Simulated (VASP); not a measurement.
# C26N (a cell with a defect) in VASP: notebook, part 2 of 2

VASP 6.6.1. Earlier steps stand in the parts before.

### Step 3. Single point, PBE (atoms taken out, then relaxed in part)

INCAR

```
ALGO = Normal
EDIFF = 1E-6
ENCUT = 520
GGA = PE
ISIF = 2
ISMEAR = 0
LASPH = True
LCHARG = False
LREAL = Auto
LWAVE = False
NBANDS = 74
NELM = 60
PREC = Accurate
SIGMA = 0.1
```

KPOINTS

```
k-points
0
Gamma
  4 4 3
```

POSCAR

```
C26N
1.0
    4.9330655670     -4.2721600996      0.0000000000
   -6.1663319588     -2.1360800497      0.0000000000
    0.0000000000      0.0000000000     -8.4654494173
N C
1 26
Direct
    0.7762855570      0.8061631978      0.7500000000
    0.1422789256      0.7144603917      0.7500000000
    0.7262201303      0.5794393975      0.7500000000
    0.2959212961      0.4485130478      0.7500000000
    0.8443407748      0.2654163416      0.7500000000
    0.4259055182      0.1449451359      0.7500000000
   -0.0016488293     -0.0070609825      0.7500000000
    0.5712982540      0.8567369887      0.2500000000
    0.1427559972      0.7138978308      0.2500000000
    0.7141301157      0.5710294858      0.2500000000
    0.2856267525      0.4282141428      0.2500000000
    0.8570101234      0.2852854348      0.2500000000
    0.4284435720      0.1424136160      0.2500000000
   -0.0001699060     -0.0003927584      0.2500000000
    0.3431206937      0.6941498867      0.7500000000
    0.9030419181      0.5137509939      0.7500000000
    0.4807882381      0.3895646153      0.7500000000
    0.0481476661      0.2404225849      0.7500000000
    0.5930801724      0.0726360214      0.7500000000
    0.1862824115      0.9527068634      0.7500000000
    0.5236784561      0.6187009795      0.2500000000
    0.0951087449      0.4757876858      0.2500000000
    0.6665244868      0.3329254005      0.2500000000
    0.2379658464      0.1900906868      0.2500000000
    0.8093400271      0.0471923000      0.2500000000
    0.3808515240      0.9043542637      0.2500000000
    0.9522429622      0.7615135907      0.2500000000
```

Potentials or basis: VASP PAW PBE potentials, release 64 (N, C).

On the command line:

```sh
$ cat potpaw_PBE.64/N/POTCAR potpaw_PBE.64/C/POTCAR > POTCAR
$ mpirun -np 1 vasp_std > vasp.out
```

OUTCAR:

```text
EDIFF = 1E-6
   ENCUT = 520
   GGA = PE
   ISIF = 2
   ISMEAR = 0
   LASPH = True
   LREAL = Auto
   NELM = 60
   PREC = Accurate

 ion  position               nearest neighbor table
   1  0.776  0.806  0.750-   3 1.35   7 1.35
   2  0.142  0.714  0.750-  15 1.38  20 1.43  16 1.45
   3  0.726  0.579  0.750-   1 1.35  16 1.42  17 1.45
   4  0.296  0.449  0.750-  17 1.44  15 1.47  18 1.50
   5  0.844  0.265  0.750-  18 1.42  16 1.47  19 1.49
   6  0.426  0.145  0.750-  19 1.39  20 1.43  17 1.45
   7  0.998  0.993  0.750-   1 1.35  20 1.38  18 1.48
   8  0.571  0.857  0.250-  21 1.42  25 1.42  26 1.42
   9  0.143  0.714  0.250-  26 1.42  22 1.42  27 1.42
  10  0.714  0.571  0.250-  21 1.42  23 1.42  27 1.42
  11  0.286  0.428  0.250-  21 1.42  22 1.42  24 1.42
  12  0.857  0.285  0.250-  25 1.42  22 1.42  23 1.42
  13  0.428  0.142  0.250-  26 1.42  23 1.42  24 1.42
  14  1.000  1.000  0.250-  25 1.42  27 1.42  24 1.42
  15  0.343  0.694  0.750-   2 1.38   4 1.47
  16  0.903  0.514  0.750-   3 1.42   2 1.45   5 1.47
  17  0.481  0.390  0.750-   4 1.44   6 1.45   3 1.45
  18  0.048  0.240  0.750-   5 1.42   7 1.48   4 1.50
  19  0.593  0.073  0.750-   6 1.39   5 1.49
  20  0.186  0.953  0.750-   7 1.38   2 1.43   6 1.43
  21  0.524  0.619  0.250-   8 1.42  11 1.42  10 1.42
  22  0.095  0.476  0.250-   9 1.42  12 1.42  11 1.42
  23  0.667  0.333  0.250-  13 1.42  10 1.42  12 1.42
  24  0.238  0.190  0.250-  11 1.42  14 1.42  13 1.42
  25  0.809  0.047  0.250-   8 1.42  12 1.42  14 1.42
  26  0.381  0.904  0.250-   8 1.42  13 1.42   9 1.42
  27  0.952  0.762  0.250-  14 1.42  10 1.42   9 1.42

  LATTYP: Found a hexagonal cell.
 ALAT       =     6.5258323458
 C/A-ratio  =     1.2972214070

  Lattice vectors:

 A1 = (   4.9330655670,  -4.2721600996,   0.0000000000)
 A2 = (  -6.1663319588,  -2.1360800497,   0.0000000000)
 A3 = (   0.0000000000,   0.0000000000,  -8.4654494173)

Analysis of symmetry for initial positions (statically):
=====================================================================
 Subroutine PRICEL returns:
 Original cell was already a primitive cell.

 Routine SETGRP: Setting up the symmetry group for a
 hexagonal supercell.

 Subroutine GETGRP returns: Found  2 space group operations
 (whereof  1 operations were pure point group operations)
 out of a pool of 24 trial point group operations.

The static configuration has the point symmetry C_1 .
 The point group associated with its full space group is C_1h.

Analysis of symmetry for dynamics (positions and initial velocities):
=====================================================================
 Subroutine PRICEL returns:
 Original cell was already a primitive cell.

 Routine SETGRP: Setting up the symmetry group for a
 hexagonal supercell.

 Subroutine GETGRP returns: Found  2 space group operations
 (whereof  1 operations were pure point group operations)
 out of a pool of 24 trial point group operations.

The dynamic configuration has the point symmetry C_1 .
 The point group associated with its full space group is C_1h.

 Subroutine INISYM returns: Found  2 space group operations
 (whereof  1 operations are pure point group operations),
 and found     1 'primitive' translations

[... 103 lines left out ...]
  0.000000  0.250000  0.000000      2.000000
 -0.250000  0.250000  0.000000      2.000000
  0.500000  0.000000  0.000000      1.000000
  0.000000  0.500000  0.000000      1.000000
[... 12 lines left out ...]
 -0.250000  0.500000  0.333333      4.000000
  0.500000  0.250000  0.333333      4.000000
   k-points           NKPTS =     20   k-points in BZ     NKDIM =     20   number of bands    NBANDS=     74
   number of dos      NEDOS =    301   number of ions     NIONS =     27
   total plane-waves  NPLWV = 160000
   dimension x,y,z NGX =    50 NGY =   50 NGZ =   64
   dimension x,y,z NGXF=   100 NGYF=  100 NGZF=  128
   ions per type =               1  26
   NGX,Y,Z   is equivalent  to a cutoff of  12.74, 12.74, 12.57 a.u.
   NGXF,Y,Z  is equivalent  to a cutoff of  25.48, 25.48, 25.14 a.u.
 SYSTEM =  unknown system
   PREC   = accura    normal or accurate (medium, high low for compatibility)
   ISTART =      0    job   : 0-new  1-cont  2-samecut
   ICHARG =      2    charge: 1-file 2-atom 10-const
   ISPIN  =      1    spin polarized calculation?
   LNONCOLLINEAR =      F non collinear calculations
   LSORBIT =      F    spin-orbit coupling
   LASPH  =      T    aspherical Exc in radial PAW
   ENCUT  =  520.0 eV  38.22 Ry    6.18 a.u.  12.13 12.13 15.74*2*pi/ulx,y,z
   NELM   =     60;   NELMIN=  2; NELMDL= -5     # of ELM steps
   EDIFF  = 0.1E-05   stopping-criterion for ELM
   LREAL  =      T    real-space projection
   EDIFFG = 0.1E-04   stopping-criterion for IOM
   NSW    =      0    number of steps for IOM
   IBRION =     -1    ionic relax: 0-MD 1-quasi-New 2-CG
   NFREE  =      0    steps in history (QN), initial steepest desc. (CG)
   ISIF   =      2    stress and relaxation
   ISYM   =      2    0-nonsym 1-usesym 2-fastsym
   POTIM  = 0.5000    time-step for ionic-motion
   TEBEG  =    0.0;   TEEND  =   0.0 temperature during run
   PSTRESS=    0.0 pullay stress
   NELECT =     109.0000    total number of electrons
   NUPDOWN=      -1.0000    fix difference up-down
   EMIN   =  10.00;   EMAX   =-10.00  energy-range for DOS
   EFERMI =   0.00;   METHOD = LEGACY
   ISMEAR =     0;   SIGMA  =   0.10  broadening in eV -4-tet -1-fermi 0-gaus
   EFERMI_NEDOS =   21; number of points for ismear=-14 and -15
   IALGO  =     38    algorithm
   IMIX   =      4    mixing-type and parameters
     AMIX     =   0.40;   BMIX     =  1.00
     AMIX_MAG =   1.60;   BMIX_MAG =  1.00
  volume/ion in A,a.u.               =      11.56        78.03
  Fermi-wavevector in a.u.,A,eV,Ry     =   1.152744  2.178370 18.079674  1.328819
  Thomas-Fermi vector in A             =   2.289393
   LORBIT       =      0    0 simple, 1 ext, 2 COOP (PROOUT), +10 PAW based schemes
   GGA     = PE    functional components
   LHFCALC =     F    Hartree Fock is set to
   AEXX    =    0.0000 exact exchange contribution
   IVDW    =     0    specifies the selected vdW correction
   LEPSILON=     F    determine dielectric tensor
   LRPA    =     F    only Hartree local field effects (RPA)
 non-spin polarized calculation
 Gauss-broadening in eV      SIGMA  =   0.10
  energy-cutoff  :      520.00
  volume of cell :      312.21
 maximum number of plane-waves:      8422
 NGX is ok and might be reduce to    50

 number of electron     108.9999997 magnetization

 Free energy of the ion-electron system (eV)
  ---------------------------------------------------
  ext. energy  EPLUGINS =         0.00000000
  ---------------------------------------------------
  free energy    TOTEN  =      -241.94098241 eV

  energy without entropy =     -241.92548114  energy(sigma->0) =     -241.93323178

 E-fermi :   1.8712     XC(G=0):  -8.6534

 val. band max:        1.7656307361   @ k =  -0.2500   0.2500   0.0000
 cond. band min:       1.8882948523   @ k =   0.5000   0.0000   0.3333
 fundamental gap:      0.1226641162
 Fermi energy:         1.8711667690

 k-point     1 :       0.0000    0.0000    0.0000
  band No.  band energies     occupation
      1     -17.5169      2.00000
      2     -16.9140      2.00000
      3     -15.3313      2.00000
      4     -13.9153      2.00000
      5     -13.6478      2.00000
      6     -13.6284      2.00000
[... 1369 lines left out ...]
     65       7.4039      0.00000
     66       8.1961      0.00000
 [bands above 66 left out]

------------------------ aborting loop because EDIFF is reached ----------------------------------------

  FORCE on cell =-STRESS in cart. coord.  units (eV):
  Direction    XX          YY          ZZ          XY          YZ          ZX
  --------------------------------------------------------------------------------------
  -------------------------------------------------------------------------------------
  Total        2.2890504    -20.2251817     -0.0469422    -19.3265465      0.0000000      0.0000000
  in kB       11.7466347   -103.7888115     -0.2408915    -99.1773188      0.0000000      0.0000000
  external PRESSURE =     -30.7610228 kB  Pullay stress =       0.0000000 kB

 VOLUME and BASIS-vectors are now :
 -----------------------------------------------------------------------------
  energy-cutoff  :      520.00
  volume of cell :      312.21
      direct lattice vectors                 reciprocal lattice vectors
     4.933065567 -4.272160100  0.000000000     0.057918202 -0.167195446  0.000000000
    -6.166331959 -2.136080050  0.000000000    -0.115836403 -0.133756357  0.000000000
     0.000000000  0.000000000 -8.465449417     0.000000000  0.000000000 -0.118127219

 POSITION                                       TOTAL-FORCE (eV/Angst)
 -----------------------------------------------------------------------------------
     -1.14160     -5.03845     -6.34909        -0.013312      0.014974      0.000000
     -3.70373     -2.13398     -6.34909        -0.015522      0.016097      0.000000
      0.00948     -4.34026     -6.34909        -0.009699      0.039645      0.000000
     -1.30588     -2.22228     -6.34909         0.000039      0.002574      0.000000
      2.52854     -4.17411     -6.34909         0.000871      0.019138      0.000000
      1.20724     -2.12915     -6.34909        -0.020371      0.008829      0.000000
[... 19 lines left out ...]
     -3.69778     -3.55883     -2.11636         0.008329      0.008855      0.000000
      0.00173     -5.69479     -2.11636         0.006567      0.003301      0.000000
 -----------------------------------------------------------------------------------
    total drift:                               -0.056229     -0.012733      0.000000

  FREE ENERGIE OF THE ION-ELECTRON SYSTEM (eV)
  ---------------------------------------------------
  free  energy   TOTEN  =      -241.9409824096 eV

  energy  without entropy=     -241.9254811419  energy(sigma->0) =     -241.93323178
```

It took 5.9 min on 1 thread of AMD EPYC 9R45 (Zen 5), shared host; peak memory 0.51 GiB.

Results:

```
Free energy            : -241.9410 eV
Pressure               : -3.1 GPa
Largest force          : 0.053 eV/Å
Band gap on the k mesh : zero (an odd number of electrons rules out a gap without spin polarisation)
```

Forces on the atoms (eV/Å):
```
N   -0.013  0.015  0.000
C   -0.016  0.016  0.000
C   -0.010  0.040  0.000
C    0.000  0.003  0.000
C    0.001  0.019  0.000
C   -0.020  0.009  0.000
C   -0.041 -0.027  0.000
C    0.004 -0.008  0.000
C   -0.007 -0.004  0.000
C   -0.005 -0.008  0.000
C    0.001  0.010  0.000
C    0.010 -0.004  0.000
C   -0.003  0.005  0.000
C    0.000  0.000  0.000
C    0.002 -0.053  0.000
C    0.002 -0.007  0.000
C    0.011  0.000  0.000
C    0.015  0.001  0.000
C    0.051 -0.004  0.000
C    0.002 -0.008  0.000
C   -0.008 -0.001  0.000
C    0.003 -0.008  0.000
C    0.004  0.002  0.000
C    0.005 -0.007  0.000
C   -0.003  0.007  0.000
C    0.008  0.009  0.000
C    0.007  0.003  0.000
```

Stress tensor (GPa, compression positive):
```
  1.17  -9.92   0.00
 -9.92 -10.38   0.00
  0.00   0.00  -0.02
```

Caveat: the cell differs from its parent crystal (atoms taken out, then relaxed in part); an odd number of electrons without spin polarisation forces a metal; a magnetic or distorted state may lie lower.

### Step 4. Single point, PBE

INCAR

```
  PREC = Accurate
  ENCUT = 520
  EDIFF = 1E-6
  ISMEAR = 0
  SIGMA = 0.1
  LREAL = Auto
  LASPH = T
  NELM = 100
  ALGO = Normal
  ISIF = 2
  LWAVE = F
  LCHARG = F
  GGA = PE
  NBANDS = 74
```

KPOINTS

```
regular mesh
0
Gamma
  4 4 3
```

POSCAR

```
C26N
1.0
    4.9330655670     -4.2721600996      0.0000000000
   -6.1663319588     -2.1360800497      0.0000000000
    0.0000000000      0.0000000000     -8.4654494173
N C
1 26
Direct
    0.7764871361      0.8063637147      0.7500000000
    0.1424798686      0.7146592590      0.7500000000
    0.7264215984      0.5796393523      0.7500000000
    0.2961216752      0.4487116045      0.7500000000
    0.8445417151      0.2656152223      0.7500000000
    0.4261063600      0.1451442071      0.7500000000
   -0.0014477532     -0.0068613252      0.7500000000
    0.5711113804      0.8565521649      0.2500000000
    0.1425696346      0.7137130056      0.2500000000
    0.7139435931      0.5708442101      0.2500000000
    0.2854400852      0.4280291014      0.2500000000
    0.8568235694      0.2851007387      0.2500000000
    0.4282569912      0.1422284889      0.2500000000
   -0.0003564518     -0.0005780206      0.2500000000
    0.3433211942      0.6943484883      0.7500000000
    0.9032428121      0.5139503401      0.7500000000
    0.4809893336      0.3897638873      0.7500000000
    0.0483485566      0.2406218122      0.7500000000
    0.5932807352      0.0728348233      0.7500000000
    0.1864834855      0.9529061234      0.7500000000
    0.5234917687      0.6185159801      0.2500000000
    0.0949222789      0.4756030761      0.2500000000
    0.6663377303      0.3327402369      0.2500000000
    0.2377793391      0.1899054435      0.2500000000
    0.8091534260      0.0470074745      0.2500000000
    0.3806647880      0.9041694012      0.2500000000
    0.9520565783      0.7613283321      0.2500000000
```

On the command line:

```sh
$ cat potpaw_PBE.64/N/POTCAR potpaw_PBE.64/C/POTCAR > POTCAR
$ mpirun -np 1 vasp_std > vasp.out
```

It took 5.5 min on 1 thread of AMD EPYC 9R45 (Zen 5), shared host; peak memory 0.51 GiB.

The run converged. Its results:

```
Free energy            : -241.9410 eV
Pressure               : -3.1 GPa
Largest force          : 0.052 eV/Å
Band gap on the k mesh : zero (an odd number of electrons rules out a gap without spin polarisation)
```

Forces in eV/Å, atoms in the order of the input:
```
N   -0.013  0.015  0.000
C   -0.014  0.017  0.000
C   -0.008  0.041  0.000
C    0.002  0.001  0.000
C    0.000  0.018  0.000
C   -0.021  0.008  0.000
C   -0.038 -0.023  0.000
C    0.005 -0.006  0.000
C   -0.007 -0.002  0.000
C   -0.005 -0.006  0.000
C    0.001  0.005  0.000
C    0.011 -0.004  0.000
C   -0.001  0.007  0.000
C    0.001  0.000  0.000
C    0.005 -0.050  0.000
C    0.000 -0.002  0.000
C    0.008  0.002  0.000
C    0.014 -0.003  0.000
C    0.051 -0.006  0.000
C    0.005 -0.006  0.000
C   -0.009 -0.004  0.000
C    0.003 -0.008  0.000
C   -0.001 -0.002  0.000
C    0.004 -0.006  0.000
C   -0.002  0.008  0.000
C    0.006  0.003  0.000
C    0.003  0.001  0.000
```

Stress tensor (GPa, compression positive):
```
  1.17  -9.92   0.00
 -9.92 -10.37   0.00
  0.00   0.00  -0.03
```

Levels at points of the mesh, in eV from the Fermi level:
| k point | band 52 | band 53 | band 54 | band 55 | band 56 | band 57 |
| --- | --- | --- | --- | --- | --- | --- |
| (0.00, 0.00, 0.00) | -2.32 | -2.31 | -0.52 | -0.11 | 2.06 | 3.92 |
| (0.50, 0.00, 0.00) | -0.86 | -0.84 | -0.39 | 0.02 | 1.68 | 2.02 |
| (0.00, 0.50, 0.00) | -0.87 | -0.84 | -0.59 | 0.05 | 1.83 | 1.96 |
| (0.50, 0.50, 0.00) | -0.87 | -0.73 | -0.65 | 0.25 | 1.73 | 1.87 |

Caveat: an odd number of electrons without spin polarisation forces a metal; a magnetic or distorted state may lie lower.

### Step 5. Summary

| cell | gap on the mesh (eV) | pressure (GPa) | largest force (eV/Å) |
| --- | --- | --- | --- |
| as given, atomic positions A | none | -3.1 | 0.06 |
| as given, atomic positions B | none | -3.1 | 0.05 |
| as given, atomic positions C | none | -3.1 | 0.05 |

Alike in all rows: task single point; level PBE; potentials or basis VASP PAW PBE potentials, release 64 (N, C); no spin polarisation; k mesh 4 × 4 × 3; cutoff (eV) 520; smearing gaussian 0.1 eV.

Caveats: an odd number of electrons without spin polarisation forces a metal; a magnetic or distorted state may lie lower.

Absolute energies hang on the potentials; compare differences alone.

The gap in the log of VASP goes by the Fermi energy; the results here count the filled bands.